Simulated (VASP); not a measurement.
Set up this calculation in VASP 6.6.1, as the native input.

| Property | Result |
| --- | --- |
| Task | single point |
| Functional | PBE |
| Potentials or basis | VASP PAW PBE potentials, release 64 (K_sv, Br) |
| Cutoff | 520 eV |
| k mesh | 6 × 6 × 6 |
| Occupations | gaussian, width 0.05 eV |
| Spin | no spin polarisation |
| Dipole correction | no |
| Further INCAR settings | ALGO = Normal; EDIFF = 1e-06; NBANDS = 15 |

The structure of KBr lies in POSCAR:

```
KBr
1.0
    0.0000000000      2.9632500000      3.2925000000
    2.9632500000      0.0000000000      3.2925000000
    2.9632500000      2.9632500000      0.0000000000
K Br
1 1
Direct
    0.0000000000      0.0000000000      0.0000000000
    0.5000000000      0.5000000000      0.5000000000
```

This cell differs from its parent crystal: strain -0.1000 x Voigt [1, 1, 0, 0, 0, 0].

The input as run:

INCAR

```
SYSTEM = KBr
ALGO = Normal ; EDIFF = 1E-6
ENCUT = 520 ; GGA = PE
ISIF = 2 ; ISMEAR = 0
LASPH = .TRUE. ; LCHARG = .FALSE.
LREAL = .FALSE. ; LWAVE = .FALSE.
NBANDS = 15 ; NELM = 80
PREC = Accurate ; SIGMA = 0.05
```

KPOINTS

```
k-points
0
G
  6 6 6
  0 0 0
```

Potentials or basis: VASP PAW PBE potentials, release 64 (K_sv, Br).

Command:

```sh
$ cat potpaw_PBE.64/K_sv/POTCAR potpaw_PBE.64/Br/POTCAR > POTCAR
$ mpirun -np 1 vasp_std > vasp.out
```

It gave:

```json
{
  "Pressure": "7.9 GPa",
  "Band gap on the k mesh": "4.94 eV"
}
```

Caveat: the cell differs from its parent crystal (strain -0.1000 x Voigt [1, 1, 0, 0, 0, 0]); the stress differs along the axes, from 2 to 11 GPa.

Run time: 11 s on 1 thread of Intel(R) Xeon(R) 6975P-C (Granite Rapids) (shared host), peak memory 0.2 GiB.
